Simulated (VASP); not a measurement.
# InP (Fm-3m) in VASP: vibrations by perturbation theory with PBE

Aim: the vibrations by perturbation theory of InP with PBE.

Everything below comes from runs of VASP 6.6.1. Logs are shortened: lines on timing, memory, paths and dates and some standing lists are left out, and cuts for length are marked.

### Step 1. The cell of the first run

The structure is cubic, space group Fm-3m (No. 225). Conventional cell: a = 5.540 Å, b = 5.540 Å, c = 5.540 Å, α = 90.00°, β = 90.00°, γ = 90.00°. Within 3.7 Å of In (site symmetry m-3m) lie 6 P at 2.77 Å. Within 3.7 Å of P (site symmetry m-3m) lie 6 In at 2.77 Å.

### Step 2. Vibrations by perturbation theory, PBE

Input file INCAR:

```
SYSTEM = InP
PREC = Accurate
ENCUT = 520
EDIFF = 1E-8
ISMEAR = 1
SIGMA = 0.2
LREAL = .False.
LASPH = .True.
NELM = 100
ALGO = Normal
ISIF = 2
LWAVE = .False.
LCHARG = .False.
GGA = PE
NBANDS = 16
IBRION = 8
NSW = 1
```

Input file KPOINTS:

```
regular mesh
0
Gamma
  10 10 10
  0 0 0
```

Input file POSCAR:

```
InP
1.0
    0.0000000000      2.7699481460      2.7699481460
    2.7699481460      0.0000000000      2.7699481460
    2.7699481460      2.7699481460      0.0000000000
In P
1 1
Direct
    0.0000000000      0.0000000000      0.0000000000
    0.5000000000      0.5000000000      0.5000000000
```

Potentials or basis: VASP PAW PBE potentials, release 64 (In_d, P).

Command:

```bash
cat potpaw_PBE.64/In_d/POTCAR potpaw_PBE.64/P/POTCAR > POTCAR
mpirun -np 1 vasp_std > vasp.out
```

OUTCAR:

```text
SYSTEM = InP
   PREC = Accurate
   ENCUT = 520
   EDIFF = 1E-8
   ISMEAR = 1
   LREAL = .False.
   LASPH = .True.
   NELM = 100
   ISIF = 2
   GGA = PE
   IBRION = 8
   NSW = 1

 ion  position               nearest neighbor table
   1  0.000  0.000  0.000-   2 2.77   2 2.77   2 2.77   2 2.77   2 2.77   2 2.77
   2  0.500  0.500  0.500-   1 2.77   1 2.77   1 2.77   1 2.77   1 2.77   1 2.77

  LATTYP: Found a face centered cubic cell.
 ALAT       =     5.5398962920

  Lattice vectors:

 A1 = (   0.0000000000,   2.7699481460,   2.7699481460)
 A2 = (   2.7699481460,   0.0000000000,   2.7699481460)
 A3 = (   2.7699481460,   2.7699481460,   0.0000000000)

Analysis of symmetry for initial positions (statically):
=====================================================================
 Subroutine PRICEL returns:
 Original cell was already a primitive cell.

 Routine SETGRP: Setting up the symmetry group for a
 face centered cubic supercell.

 Subroutine GETGRP returns: Found 48 space group operations
 (whereof 48 operations were pure point group operations)
 out of a pool of 48 trial point group operations.

The static configuration has the point symmetry O_h .

Analysis of symmetry for dynamics (positions and initial velocities):
=====================================================================
 Subroutine PRICEL returns:
 Original cell was already a primitive cell.

 Routine SETGRP: Setting up the symmetry group for a
 face centered cubic supercell.

 Subroutine GETGRP returns: Found 48 space group operations
 (whereof 48 operations were pure point group operations)
 out of a pool of 48 trial point group operations.

The dynamic configuration has the point symmetry O_h .

 Subroutine INISYM returns: Found 48 space group operations
 (whereof 48 operations are pure point group operations),
 and found     1 'primitive' translations

----------------------------------------------------------------------------------------

                                     Primitive cell

  volume of cell :      42.5055

  direct lattice vectors                    reciprocal lattice vectors
     0.000000000  2.769948146  2.769948146    -0.180508794  0.180508794  0.180508794
     2.769948146  0.000000000  2.769948146     0.180508794 -0.180508794  0.180508794
     2.769948146  2.769948146  0.000000000     0.180508794  0.180508794 -0.180508794

  length of vectors
     3.917298235  3.917298235  3.917298235     0.312650403  0.312650403  0.312650403

  position of ions in fractional coordinates (direct lattice)
     0.000000000  0.000000000  0.000000000
     0.500000000  0.500000000  0.500000000

  ion indices of the primitive-cell ions
   primitive index   ion index
                 1           1
                 2           2

----------------------------------------------------------------------------------------

 KPOINTS: regular mesh

Automatic generation of k-mesh.
 Grid dimensions read from file:
 generate k-points for:   10   10   10

 Generating k-lattice:

  Cartesian coordinates                     Fractional coordinates (reciprocal lattice)
    -0.018050879  0.018050879  0.018050879     0.100000000  0.000000000  0.000000000
     0.018050879 -0.018050879  0.018050879     0.000000000  0.100000000  0.000000000
     0.018050879  0.018050879 -0.018050879     0.000000000  0.000000000  0.100000000

  Length of vectors
[... 71 lines left out ...]
   EFERMI_NEDOS =   21; number of points for ismear=-14 and -15
   IALGO  =     38    algorithm
   IMIX   =      4    mixing-type and parameters
     AMIX     =   0.40;   BMIX     =  1.00
     AMIX_MAG =   1.60;   BMIX_MAG =  1.00
  volume/ion in A,a.u.               =      21.25       143.42
  Fermi-wavevector in a.u.,A,eV,Ry     =   1.229374  2.323180 20.563307  1.511360
  Thomas-Fermi vector in A             =   2.364264
   LORBIT       =      0    0 simple, 1 ext, 2 COOP (PROOUT), +10 PAW based schemes
   GGA     = PE    functional components
   LHFCALC =     F    Hartree Fock is set to
   AEXX    =    0.0000 exact exchange contribution
   IVDW    =     0    specifies the selected vdW correction
   LEPSILON=     F    determine dielectric tensor
   LRPA    =     F    only Hartree local field effects (RPA)
 non-spin polarized calculation
 Methfessel and Paxton  Order N= 1 SIGMA  =   0.20
  energy-cutoff  :      520.00
  volume of cell :       42.51
 maximum number of plane-waves:      1167
 NGX is ok and might be reduce to    30

--------------------------------------- Ionic step        1  -------------------------------------------

 number of electron      18.0000009 magnetization

 Free energy of the ion-electron system (eV)
  ---------------------------------------------------
  ext. energy  EPLUGINS =         0.00000000
  ---------------------------------------------------
  free energy    TOTEN  =        -7.92475161 eV

  energy without entropy =       -7.92589309  energy(sigma->0) =       -7.92513211

 E-fermi :   6.9739     XC(G=0): -10.3916

 val. band max:        6.9409833033   @ k =   0.3000   0.0000   0.0000
 cond. band min:       7.0025890098   @ k =   0.5000   0.3000   0.0000
 fundamental gap:      0.0616057064
 Fermi energy:         6.9739035111

 k-point     1 :       0.0000    0.0000    0.0000
  band No.  band energies     occupation
      1      -7.1756      2.00000
      2      -7.1756      2.00000
      3      -7.1554      2.00000
      4      -7.1554      2.00000
      5      -7.1554      2.00000
      6      -4.9872      2.00000
[... 433 lines left out ...]
      3      -7.1478      2.00000
      4      -7.0729      2.00000
      5      -7.0661      2.00000
      6      -2.8787      2.00000
[... 8 lines left out ...]
     15      18.9482      0.00000
     16      20.2452      0.00000

 [... further k-points ...]
[... 5 lines left out ...]
  --------------------------------------------------------------------------------------
  -------------------------------------------------------------------------------------
  Total       -0.0071563     -0.0071563     -0.0071563     -0.0000000      0.0000000      0.0000000
  in kB       -0.2697461     -0.2697461     -0.2697461     -0.0000000      0.0000000      0.0000000
  external PRESSURE =      -0.2697461 kB  Pullay stress =       0.0000000 kB

 VOLUME and BASIS-vectors are now :
 -----------------------------------------------------------------------------
  energy-cutoff  :      520.00
  volume of cell :       42.51
      direct lattice vectors                 reciprocal lattice vectors
     0.000000000  2.769948146  2.769948146    -0.180508794  0.180508794  0.180508794
     2.769948146  0.000000000  2.769948146     0.180508794 -0.180508794  0.180508794
     2.769948146  2.769948146  0.000000000     0.180508794  0.180508794 -0.180508794

 POSITION                                       TOTAL-FORCE (eV/Angst)
 -----------------------------------------------------------------------------------
      0.00000      0.00000      0.00000         0.000000     -0.000000      0.000000
      2.76995      2.76995      2.76995        -0.000000      0.000000     -0.000000
 -----------------------------------------------------------------------------------
    total drift:                               -0.000000      0.000000      0.000000

  FREE ENERGIE OF THE ION-ELECTRON SYSTEM (eV)
  ---------------------------------------------------
  free  energy   TOTEN  =        -7.9247516130 eV

  energy  without entropy=       -7.9258930919  energy(sigma->0) =       -7.92513211

[... ionic steps 2 to 3 ...]

--------------------------------------- Ionic step        4  -------------------------------------------

------------------------ aborting loop because EDIFF is reached ----------------------------------------

[... ionic steps 5 to 6 ...]

--------------------------------------- Ionic step        7  -------------------------------------------

 Free energy of the ion-electron system (eV)
  ---------------------------------------------------
  ---------------------------------------------------
  free energy    TOTEN  =        -0.04747404 eV

  energy without entropy =       -0.04747404

------------------------ aborting loop because EDIFF is reached ----------------------------------------

 INTERNAL STRAIN TENSOR  FOR ION    2  DIRECTION 1   (eV/Angst):
 -----------------------------------------------------------------------------
    -0.05161  0.00000 -0.00000
    -0.00000  0.03542 -0.00000
     0.00000 -0.00000  0.03542

 INTERNAL STRAIN TENSOR FOR ION    2 for displacements in x,y,z  (eV/Angst):
          X           Y           Z          XY          YZ          ZX
  --------------------------------------------------------------------------------
  x     0.00000     0.00000     0.00000     0.00000     0.00000     0.00000
  y     0.00000     0.00000     0.00000     0.00000     0.00000     0.00000
  z     0.00000     0.00000     0.00000     0.00000     0.00000     0.00000

 SECOND DERIVATIVES (NOT SYMMETRIZED)
 ------------------------------------
               1X          1Y          1Z          2X          2Y          2Z
  1X    -2.256688    0.000000    0.000000    2.256688    0.000000    0.000000
  1Y     0.000000   -2.256688    0.000000    0.000000    2.256688    0.000000
  1Z     0.000000    0.000000   -2.256688    0.000000    0.000000    2.256688
  2X     2.239935    0.000000    0.000000   -2.239935    0.000000    0.000000
  2Y     0.000000    2.239935    0.000000    0.000000   -2.239935    0.000000
  2Z     0.000000    0.000000    2.239935    0.000000    0.000000   -2.239935

 Eigenvectors and eigenvalues of the dynamical matrix
 ----------------------------------------------------

   1 f  =    4.741067 THz    29.789002 2PiTHz  158.144971 cm-1    19.607469 meV
             X         Y         Z           dx          dy          dz
      0.000000  0.000000  0.000000    -0.425616   -0.180422    0.000000
      2.769948  2.769948  2.769948     0.816410    0.346082    0.000000
[... 21 lines left out ...]
   6 f/i=    0.007241 THz     0.045497 2PiTHz    0.241535 cm-1     0.029947 meV
             X         Y         Z           dx          dy          dz
      0.000000  0.000000  0.000000    -0.003570   -0.095008   -0.881623
      2.769948  2.769948  2.769948    -0.001861   -0.049530   -0.459613

--------------------------------------------------------------------------------------------------------

 ELASTIC MODULI CONTR FROM IONIC RELAXATION (kBar)
 Direction    XX          YY          ZZ          XY          YZ          ZX
 --------------------------------------------------------------------------------
 XX           0.0000      0.0000      0.0000      0.0000      0.0000      0.0000
 YY           0.0000      0.0000      0.0000      0.0000      0.0000      0.0000
 ZZ           0.0000      0.0000      0.0000      0.0000      0.0000      0.0000
 XY           0.0000      0.0000      0.0000      0.0000      0.0000      0.0000
 YZ           0.0000      0.0000      0.0000      0.0000      0.0000      0.0000
 ZX           0.0000      0.0000      0.0000      0.0000      0.0000      0.0000
 --------------------------------------------------------------------------------
```

Wall time 5.2 min (1 thread of Intel Xeon Platinum 8275CL at 3.00GHz (Skylake/Cascade Lake), shared host); peak memory 0.31 GiB.

Results:

* Highest phonon frequency at Γ, LO-TO splitting left out: 158 cm⁻¹

Phonon frequencies in cm⁻¹ (negative: imaginary):
| q point | frequencies |
| --- | --- |
| (0.000, 0.000, 0.000) | 0 0 0 158 158 158 |

Caveat: spin-orbit coupling is left out, which moves the levels of the heavy elements.
